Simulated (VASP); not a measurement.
Crystal: Mg7Se.

```
Mg Se
1.0
     6.16053    0.00000    0.00000
    -3.08027    5.33518    0.00000
     0.00000    0.00000    5.44760
Mg Se
7 1
Direct
  0.50131 0.00263 0.00000
  0.66843 0.83422 0.50000
  0.66667 0.33333 0.50000
  0.16578 0.83422 0.50000
  0.99737 0.49869 0.00000
  0.50131 0.49869 0.00000
  0.16578 0.33157 0.50000
  0.00000 0.00000 0.00000
```

| Item | Value |
| --- | --- |
| Program | VASP 6.6.1 |
| Task | relaxation of cell and atoms |
| Functional | PBE |
| Potentials or basis | VASP PAW PBE potentials, release 64 (Mg, Se) |
| Cutoff | 600 eV |
| k mesh | 6 × 6 × 6 |
| Occupations | gaussian, width 0.1 eV |
| Spin | no spin polarisation |

At the start: pressure 0.0 GPa; volume 22.38 Å³/atom.

Where does the relaxation end?

Over 7 steps the energy falls by 2.8 meV/atom and the volume is 22.30 Å³/atom (-0.4 %); space group P-6m2 (No. 187, to 0.1 Å) before and after.

Step by step:
```tsv
step	energy change (eV)	largest force (eV/Å)	pressure (GPa)	volume (Å³)
1	0.0000	0.0353	0.01	179.05
2	-0.0095	0.0312	-0.04	179.07
3	-0.0222	0.0250	-0.13	179.08
4	-0.0222	0.0261	-0.13	179.07
5	-0.0226	0.0147	0.03	178.32
6	-0.0226	0.0146	0.03	178.31
7	-0.0227	0.0068	0.02	178.40
```

Final structure:
```
Mg Se
1.0
     6.23778    0.00000    0.00000
    -3.11889    5.40207    0.00000
     0.00000    0.00000    5.29422
Mg Se
7 1
Direct
  0.50129 0.00258 0.00000
  0.66652 0.83326 0.50000
  0.66667 0.33333 0.50000
  0.16674 0.83326 0.50000
  0.99742 0.49871 0.00000
  0.50129 0.49871 0.00000
  0.16674 0.33348 0.50000
  0.00000 0.00000 0.00000
```

Timing: the PBE cell relaxation behind this (8 atoms in its input) took 8.3 min of wall time on one MPI rank of Intel Xeon Platinum 8259CL (Skylake/Cascade Lake). Command: `mpirun -np 1 vasp_std > vasp.out`. The host was shared, so the time is rough.
